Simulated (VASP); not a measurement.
# Cu (P6_3/mmc) in VASP: single point with r2SCAN

Aim: the single point of Cu with r2SCAN.

All numbers are computed with VASP 6.6.1; they aren't measurements. Logs are shortened: lines on timing, memory, paths and dates and some standing lists are left out, and cuts for length are marked.

### 1 The cell of the first run

The structure is hexagonal, space group P6_3/mmc (No. 194). Conventional cell: a = 2.529 Å, b = 2.529 Å, c = 8.264 Å, α = 90.00°, β = 90.00°, γ = 120.00°. Cu (site symmetry -3m) has 12 Cu at 2.53 Å within 3.3 Å. Within 3.3 Å of Cu (site symmetry -6m2) lie 12 Cu at 2.53 Å.

This isn't the form of Cu at room conditions, which is fcc.

### 2 Single point, r2SCAN

Input file POSCAR:

```
Cu
1.0
    2.5293395074      0.0000000000      0.0000000000
   -1.2646697537      2.1904722682      0.0000000000
    0.0000000000      0.0000000000      8.2639398540
Cu
4
Direct
    0.0000000000      0.0000000000      0.0000000000
    0.3333333333      0.6666666667      0.2500000000
    0.0000000000      0.0000000000      0.5000000000
    0.6666666667      0.3333333333      0.7500000000
```

Input file INCAR.step1:

```
SYSTEM = Cu
PREC = Accurate ; ENCUT = 520
ISMEAR = 0 ; SIGMA = 0.15
LREAL = .False. ; LASPH = .True.
NELM = 60 ; NBANDS = 30
GGA = PE ; ALGO = Normal
EDIFF = 1E-4 ; LWAVE = .True.
LCHARG = .False.
```

Input file INCAR.step2:

```
SYSTEM = Cu
PREC = Accurate ; ENCUT = 520
EDIFF = 1E-6 ; ISMEAR = 0
SIGMA = 0.15 ; LREAL = .False.
LASPH = .True. ; NELM = 60
ALGO = Normal ; ISIF = 2
LWAVE = .False. ; LCHARG = .True.
METAGGA = R2SCAN ; LMIXTAU = .True.
LELF = .True. ; LVHAR = .True.
NBANDS = 30 ; ISTART = 1
```

Input file KPOINTS:

```
Automatic mesh
0
Gamma
  24 24 8
  0 0 0
```

Potentials or basis: VASP PAW PBE potentials, release 64 (Cu).

On the command line:

```bash
cat potpaw_PBE.64/Cu/POTCAR > POTCAR
cp INCAR.step1 INCAR
mpirun -np 1 vasp_std > vasp.out
cp INCAR.step2 INCAR
mpirun -np 1 vasp_std > vasp.out
```

OUTCAR:

```text
SYSTEM = Cu
   PREC = Accurate
   ENCUT = 520
   EDIFF = 1E-6
   ISMEAR = 0
   LREAL = .False.
   LASPH = .True.
   NELM = 60
   ISIF = 2
   METAGGA = R2SCAN
   ISTART = 1

 ion  position               nearest neighbor table
   1  0.000  0.000  0.000-   2 2.53   4 2.53   2 2.53   4 2.53   4 2.53   2 2.53
   2  0.333  0.667  0.250-   1 2.53   3 2.53   1 2.53   3 2.53   1 2.53   3 2.53
   3  0.000  0.000  0.500-   2 2.53   4 2.53   2 2.53   4 2.53   4 2.53   2 2.53
   4  0.667  0.333  0.750-   1 2.53   3 2.53   1 2.53   3 2.53   1 2.53   3 2.53

  LATTYP: Found a hexagonal cell.
 ALAT       =     2.5293395074
 C/A-ratio  =     3.2672323466

  Lattice vectors:

 A1 = (   2.5293395074,   0.0000000000,   0.0000000000)
 A2 = (  -1.2646697537,   2.1904722682,   0.0000000000)
 A3 = (   0.0000000000,   0.0000000000,   8.2639398540)

Analysis of symmetry for initial positions (statically):
=====================================================================
 Subroutine PRICEL returns:
 Original cell was already a primitive cell.

 Routine SETGRP: Setting up the symmetry group for a
 hexagonal supercell.

 Subroutine GETGRP returns: Found 24 space group operations
 (whereof 12 operations were pure point group operations)
 out of a pool of 24 trial point group operations.

The static configuration has the point symmetry D_3d.
 The point group associated with its full space group is D_6h.

Analysis of symmetry for dynamics (positions and initial velocities):
=====================================================================
 Subroutine PRICEL returns:
 Original cell was already a primitive cell.

 Routine SETGRP: Setting up the symmetry group for a
 hexagonal supercell.

 Subroutine GETGRP returns: Found 24 space group operations
 (whereof 12 operations were pure point group operations)
 out of a pool of 24 trial point group operations.

The dynamic configuration has the point symmetry D_3d.
 The point group associated with its full space group is D_6h.

 Subroutine INISYM returns: Found 24 space group operations
 (whereof 12 operations are pure point group operations),
 and found     1 'primitive' translations

----------------------------------------------------------------------------------------

                                     Primitive cell

  volume of cell :      45.7859

  direct lattice vectors                    reciprocal lattice vectors
     2.529339507  0.000000000  0.000000000     0.395360131  0.228261278  0.000000000
    -1.264669754  2.190472268  0.000000000     0.000000000  0.456522557  0.000000000
     0.000000000  0.000000000  8.263939854     0.000000000  0.000000000  0.121007657

  length of vectors
     2.529339507  2.529339507  8.263939854     0.456522557  0.456522557  0.121007657

  position of ions in fractional coordinates (direct lattice)
     0.000000000  0.000000000  0.000000000
     0.333333333  0.666666667  0.250000000
     0.000000000  0.000000000  0.500000000
     0.666666667  0.333333333  0.750000000

  ion indices of the primitive-cell ions
   primitive index   ion index
                 1           1
                 2           2
                 3           3
                 4           4

----------------------------------------------------------------------------------------

 KPOINTS: Automatic mesh

Automatic generation of k-mesh.
 Grid dimensions read from file:
 generate k-points for:   24   24    8

 Generating k-lattice:

  Cartesian coordinates                     Fractional coordinates (reciprocal lattice)
     0.016473339  0.009510887  0.000000000     0.041666667  0.000000000  0.000000000
     0.000000000  0.019021773  0.000000000     0.000000000  0.041666667  0.000000000
     0.000000000  0.000000000  0.015125957     0.000000000  0.000000000  0.125000000

  Length of vectors
     0.019021773  0.019021773  0.015125957

  Shift w.r.t. Gamma in fractional coordinates (k-lattice)
     0.000000000  0.000000000  0.000000000

 Subroutine IBZKPT returns following result:
 ===========================================

 Found    305 irreducible k-points:

 Following reciprocal coordinates:
            Coordinates               Weight
  0.000000  0.000000  0.000000      1.000000
  0.041667  0.000000  0.000000      6.000000
  0.083333  0.000000  0.000000      6.000000
  0.125000 -0.000000  0.000000      6.000000
  0.166667 -0.000000  0.000000      6.000000
  0.208333  0.000000  0.000000      6.000000
[... 16 lines left out ...]
  0.416667  0.041667  0.000000     12.000000
  0.458333  0.041667  0.000000     12.000000
 [... further k-points ...]
   k-points           NKPTS =    305   k-points in BZ     NKDIM =    305   number of bands    NBANDS=     30
   number of dos      NEDOS =    301   number of ions     NIONS =      4
   total plane-waves  NPLWV =  25600
   dimension x,y,z NGX =    20 NGY =   20 NGZ =   64
   dimension x,y,z NGXF=    40 NGYF=   40 NGZF=  128
   ions per type =               4
   NGX,Y,Z   is equivalent  to a cutoff of  13.15, 13.15, 12.87 a.u.
   NGXF,Y,Z  is equivalent  to a cutoff of  26.29, 26.29, 25.75 a.u.
 SYSTEM =  Cu
   PREC   = accura    normal or accurate (medium, high low for compatibility)
   ISTART =      1    job   : 0-new  1-cont  2-samecut
   ICHARG =      0    charge: 1-file 2-atom 10-const
   ISPIN  =      1    spin polarized calculation?
   LNONCOLLINEAR =      F non collinear calculations
   LSORBIT =      F    spin-orbit coupling
   LASPH  =      T    aspherical Exc in radial PAW
   ENCUT  =  520.0 eV  38.22 Ry    6.18 a.u.   4.70  4.70 15.37*2*pi/ulx,y,z
   NELM   =     60;   NELMIN=  2; NELMDL=  0     # of ELM steps
   EDIFF  = 0.1E-05   stopping-criterion for ELM
   LREAL  =      F    real-space projection
   EDIFFG = 0.1E-04   stopping-criterion for IOM
   NSW    =      0    number of steps for IOM
   IBRION =     -1    ionic relax: 0-MD 1-quasi-New 2-CG
   NFREE  =      0    steps in history (QN), initial steepest desc. (CG)
   ISIF   =      2    stress and relaxation
   ISYM   =      2    0-nonsym 1-usesym 2-fastsym
   POTIM  = 0.5000    time-step for ionic-motion
   TEBEG  =    0.0;   TEEND  =   0.0 temperature during run
   PSTRESS=    0.0 pullay stress
   NELECT =      44.0000    total number of electrons
   NUPDOWN=      -1.0000    fix difference up-down
   EMIN   =  10.00;   EMAX   =-10.00  energy-range for DOS
   EFERMI =   0.00;   METHOD = LEGACY
   ISMEAR =     0;   SIGMA  =   0.15  broadening in eV -4-tet -1-fermi 0-gaus
   EFERMI_NEDOS =   21; number of points for ismear=-14 and -15
   IALGO  =     38    algorithm
   IMIX   =      4    mixing-type and parameters
     AMIX     =   0.40;   BMIX     =  1.00
     AMIX_MAG =   1.60;   BMIX_MAG =  1.00
  volume/ion in A,a.u.               =      11.45        77.24
  Fermi-wavevector in a.u.,A,eV,Ry     =   1.615530  3.052909 35.510354  2.609937
  Thomas-Fermi vector in A             =   2.710263
   LORBIT       =      0    0 simple, 1 ext, 2 COOP (PROOUT), +10 PAW based schemes
   METAGGA = R2SCAN    functional components
   LHFCALC =     F    Hartree Fock is set to
   AEXX    =    0.0000 exact exchange contribution
   IVDW    =     0    specifies the selected vdW correction
   LEPSILON=     F    determine dielectric tensor
   LRPA    =     F    only Hartree local field effects (RPA)
 non-spin polarized calculation
 Gauss-broadening in eV      SIGMA  =   0.15
  energy-cutoff  :      520.00
  volume of cell :       45.79
 maximum number of plane-waves:      1255
 NGX is ok and might be reduce to    20

 number of electron      43.9999989 magnetization

 Free energy of the ion-electron system (eV)
  ---------------------------------------------------
  ext. energy  EPLUGINS =         0.00000000
  ---------------------------------------------------
  free energy    TOTEN  =       -43.29450044 eV

  energy without entropy =      -43.28149745  energy(sigma->0) =      -43.28799894

 E-fermi :   7.7907     XC(G=0): -13.9560

 val. band max:        7.7891245916   @ k =   0.2083   0.2083   0.1250
 cond. band min:       7.7908026641   @ k =   0.2500   0.1250   0.2500
 fundamental gap:      0.0016780725
 Fermi energy:         7.7907431865

 k-point     1 :       0.0000    0.0000    0.0000
  band No.  band energies     occupation
      1      -2.1296      2.00000
      2       0.1182      2.00000
      3       0.1221      2.00000
      4       2.3686      2.00000
      5       4.2764      2.00000
      6       4.2834      2.00000
[... 22 lines left out ...]
     29      30.7438      0.00000
     30      31.1965      0.00000

 k-point     2 :       0.0417    0.0000    0.0000
  band No.  band energies     occupation
      1      -2.0697      2.00000
      2       0.1716      2.00000
      3       0.1756      2.00000
      4       2.4040      2.00000
      5       4.2443      2.00000
      6       4.2679      2.00000
[... 22 lines left out ...]
     29      30.0666      0.00000
     30      30.2955      0.00000

 k-point     3 :       0.0833    0.0000    0.0000
  band No.  band energies     occupation
      1      -1.8910      2.00000
      2       0.3298      2.00000
      3       0.3336      2.00000
      4       2.5064      2.00000
      5       4.1649      2.00000
      6       4.2257      2.00000
[... 22 lines left out ...]
     29      28.8549      0.00000
     30      28.9004      0.00000

 k-point     4 :       0.1250   -0.0000    0.0000
  band No.  band energies     occupation
      1      -1.5966      2.00000
      2       0.5854      2.00000
      3       0.5891      2.00000
      4       2.6650      2.00000
      5       4.0651      2.00000
      6       4.1653      2.00000
[... 616 lines left out ...]
     29      21.1336      0.00000
     30      21.4652      0.00000

 k-point    23 :       0.4167    0.0417    0.0000
  band No.  band energies     occupation
      1       2.3419      2.00000
      2       2.5286      2.00000
      3       2.7601      2.00000
      4       3.0771      2.00000
      5       3.4276      2.00000
      6       3.5104      2.00000
[... 22 lines left out ...]
     29      19.7768      0.00000
     30      20.2140      0.00000

 k-point    24 :       0.4583    0.0417    0.0000
  band No.  band energies     occupation
      1       2.4225      2.00000
      2       2.5318      2.00000
      3       2.8646      2.00000
      4       3.0709      2.00000
      5       3.4078      2.00000
      6       3.4806      2.00000
[... 22 lines left out ...]
     29      18.6521      0.00000
     30      19.1389      0.00000

 [... further k-points ...]

------------------------ aborting loop because EDIFF is reached ----------------------------------------

  FORCE on cell =-STRESS in cart. coord.  units (eV):
  Direction    XX          YY          ZZ          XY          YZ          ZX
  --------------------------------------------------------------------------------------
  -------------------------------------------------------------------------------------
  Total        0.1629103      0.1629103      0.2429327     -0.0000000      0.0000000      0.0000000
  in kB        5.7006855      5.7006855      8.5008942     -0.0000000      0.0000000      0.0000000
  external PRESSURE =       6.6340884 kB  Pullay stress =       0.0000000 kB

 VOLUME and BASIS-vectors are now :
 -----------------------------------------------------------------------------
  energy-cutoff  :      520.00
  volume of cell :       45.79
      direct lattice vectors                 reciprocal lattice vectors
     2.529339507  0.000000000  0.000000000     0.395360131  0.228261278  0.000000000
    -1.264669754  2.190472268  0.000000000     0.000000000  0.456522557  0.000000000
     0.000000000  0.000000000  8.263939854     0.000000000  0.000000000  0.121007657

 POSITION                                       TOTAL-FORCE (eV/Angst)
 -----------------------------------------------------------------------------------
      0.00000      0.00000      0.00000        -0.000000      0.000000      0.000000
     -0.00000      1.46031      2.06598        -0.000000      0.000000     -0.000000
      0.00000      0.00000      4.13197        -0.000000      0.000000      0.000000
      1.26467      0.73016      6.19795         0.000000     -0.000000      0.000000
 -----------------------------------------------------------------------------------
    total drift:                                0.000000     -0.000000      0.000000

  FREE ENERGIE OF THE ION-ELECTRON SYSTEM (eV)
  ---------------------------------------------------
  free  energy   TOTEN  =       -43.2945004371 eV

  energy  without entropy=      -43.2814974450  energy(sigma->0) =      -43.28799894
```

Wall time 40 min (1 thread of Intel Xeon 8259CL, shared host); peak memory 0.4 GiB.

What came out:

* Free energy: -43.2945 eV
* Pressure: 0.7 GPa
* Band gap on the k mesh: zero (bands 22 and 23 overlap by 5.47 eV)

Caveat: the PAW data sets were made with another functional, which shifts forces and pressure a little.
